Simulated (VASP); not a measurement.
Yb: single point with PBE

Crystal: Yb.

```
Yb
1.0
    -1.85516    1.85516    1.85516
     1.85516   -1.85516    1.85516
     1.85516    1.85516   -1.85516
Yb
1
Direct
  0.00000 0.00000 0.00000
```

This isn't the form of Yb at room conditions, which is fcc.

- Program: VASP 6.6.1
- Task: single point
- Functional: PBE
- Potentials or basis: VASP PAW PBE potentials, release 64 (Yb)
- Cutoff: 520 eV
- k mesh: 15 × 15 × 15
- Occupations: fermi-dirac, width 0.1 eV
- Spin: no spin polarisation
- Dipole correction: no
- Further INCAR settings: ALGO = Normal; EDIFF = 1e-06; NBANDS = 18

```
Pressure               : 11.0 GPa
Band gap on the k mesh : zero (bands 12 and 13 overlap by 0.90 eV)
```

Levels at points of the mesh, in eV from the Fermi level:
```tsv
k point	band 9	band 10	band 11	band 12	band 13	band 14	band 15	band 16
(0.00, 0.00, 0.00)	-0.46	-0.46	-0.46	-0.41	3.26	3.26	3.26	5.83
```

Wall time 43 s on 1 thread of Intel(R) Xeon(R) 6975P-C (Granite Rapids), with other jobs on the host, peak memory 0.19 GiB.

Caveat: the cell stands under pressure; spin-orbit coupling is left out, which moves the levels of the heavy elements. Spin polarisation is off, so any magnetic state and its effect on volume and gap are missing.
